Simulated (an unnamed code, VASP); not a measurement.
# In4Ru: VASP beside the unnamed code

```
In Ru
1.0
     5.17809    0.00000    0.00000
     0.00000    5.17809    0.00000
     0.00000    0.00000    5.17809
In Ru
4 1
Direct
  0.00000 0.00000 0.00000
  0.50000 0.50000 0.00000
  0.50000 0.00000 0.50000
  0.00000 0.50000 0.50000
  0.50000 0.50000 0.50000
```

Change from the starting cell: species swapped into the Ni4N type (Pm-3m, No. 221).

Alike in both runs: task single point; functional PBE; k mesh 4 × 4 × 4; occupations gaussian, width 0.1 eV; collinear spin.

|  | VASP | unnamed code |
| --- | --- | --- |
| version | VASP 6.6.1 | unnamed code |
| potentials or method | VASP PAW PBE potentials, release 64 (In_d, Ru_pv) | scalar-relativistic, plane waves, PAW |
| plane-wave cutoff (eV) | 520 | 420 |
| valence electrons in the cell | 66 | 68 |

```tsv
	VASP	unnamed code	unnamed code less VASP
gap on the k mesh at the Fermi level (eV)	none	none	-
pressure (GPa)	0.7	0.7	0.00
net moment per atom (μB)	0.00	0.00	0.000
```

A gap of «none» marks a metal or a gap that the smearing closes. VASP's potentials hold 66 valence electrons a cell and the unnamed code's 68, so a difference there can come from the potentials and not from the codes. The unnamed code's warnings: seeded moment not kept.

How long it took:

|  | VASP | unnamed code |
| --- | --- | --- |
| wall time | not given | 10 s |
| run on | 1 core | 1 thread |
| processor | Intel Xeon 6975P-C (Granite Rapids) | Intel Xeon Platinum 8488C (Sapphire Rapids) |
| launch command | `mpirun -np 1 vasp_std > vasp.out` | `dft run input.yaml --threads 1 --pin off --max-ram 2560MiB --backend cpu --events-out ev --progress --plain --runs-dir out` |

Each run was timed once on a shared host, so it is rough. A run may also have computed things that aren't shown. The unnamed code was a development build.
